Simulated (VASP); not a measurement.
# TaAl7N8: single point with PBEsol+U

TaAl7N8:

```
CELL_PARAMETERS angstrom
6.22000 0.00000 0.00000
-3.11000 5.38668 0.00000
0.00000 0.00000 4.98000
ATOMIC_POSITIONS crystal
Ta 0.33309 0.16642 0.96518
Al 0.33399 0.66681 0.00649
Al 0.83271 0.16549 0.00650
Al 0.83266 0.66685 0.00662
Al 0.16309 0.33645 0.49622
Al 0.16306 0.82604 0.49651
Al 0.67362 0.33656 0.49660
Al 0.66649 0.83302 0.50238
N 0.33335 0.16633 0.43428
N 0.33554 0.66753 0.38151
N 0.83201 0.16399 0.38152
N 0.83203 0.66755 0.38163
N 0.15169 0.34782 0.87436
N 0.15168 0.80361 0.87469
N 0.69591 0.34781 0.87480
N 0.66641 0.83303 0.88268
```

```
Program             : VASP 6.6.1
Task                : single point
Functional          : PBEsol
Potentials or basis : VASP PAW PBE potentials, release 64 (Ta_sv_GW, Al, N)
Cutoff              : 700 eV
k mesh              : 3 × 3 × 4
Occupations         : gaussian, width 0.05 eV
Spin                : collinear spin
Starting moments    : [0.0, 0.0, 0.0, 0.0, 0.0, 0.01, 0.0, 0.0, 0.0, 0.0, 0.0, 0.0, -0.02, 0.03, -0.02, 0.0] μB
Hubbard terms       : Ta d U = 2.0 eV
```

```yaml
Pressure: 9.5 GPa
Largest_force: 0.420 eV/Å
Net_moment: -0.21 μB per cell
Site_moments: Ta -0.11; Al -0.00; N +0.00, -0.00, -0.01 (each value once) μB
Valence_electrons_inside_the_program's_atomic_spheres: Ta 11.92; Al 0.84, 0.83, 0.81 (each value once); N 3.77, 3.84, 3.86, 3.81 (each value once)
```

Forces in eV/Å, atoms in the order of the input:
```
Ta  -0.001  0.000 -0.287
Al   0.158  0.090  0.166
Al   0.002 -0.183  0.170
Al  -0.159  0.094  0.170
Al  -0.046  0.026 -0.026
Al   0.000 -0.051 -0.026
Al   0.043  0.024 -0.026
Al   0.000  0.000  0.040
N   -0.007  0.001 -0.420
N   -0.024 -0.014  0.056
N    0.001  0.027  0.057
N    0.021 -0.012  0.059
N    0.162 -0.094  0.040
N    0.002  0.182  0.038
N   -0.156 -0.092  0.037
N    0.003  0.002 -0.048
```

Stress tensor (GPa, compression positive):
```
11.99  0.02  0.02
 0.02 12.01 -0.01
 0.02 -0.01  4.54
```

Levels at points of the mesh, in eV from the Fermi level:
Spin up:
```tsv
k point	band 35	band 36	band 37	band 38	band 39	band 40
(0.00, 0.00, 0.00)	-4.19	-3.94	0.00	0.00	0.04	0.70
(0.00, 0.00, 0.50)	-4.38	-4.37	0.13	0.14	0.78	0.78
```
Spin down:
```csv
k point,band 33,band 34,band 35,band 36,band 37,band 38,band 39,band 40,band 41,band 42
"(0.00, 0.00, 0.00)",-4.63,-4.19,-4.19,-3.95,-0.14,-0.14,0.00,0.66,0.66,0.78
"(0.00, 0.00, 0.50)",-4.79,-4.79,-4.38,-4.38,0.02,0.02,0.68,0.69,1.28,1.57
```

Eigenvalues of the final occupation matrices:
```csv
site,spin,trace,eigenvalues
site 1 d,1,1.17,0.18 0.20 0.20 0.29 0.29
site 1 d,2,1.27,0.18 0.21 0.21 0.33 0.34
```

Run time: 31 min on 1 thread of Intel(R) Xeon(R) 6975P-C (Granite Rapids) (shared host), peak memory 0.7 GiB.

Caveat: the k points lie up to 0.39 Å⁻¹ apart; the PAW data sets were made with another functional, which shifts forces and pressure a little; spin-orbit coupling is left out, which moves the levels of the heavy elements.
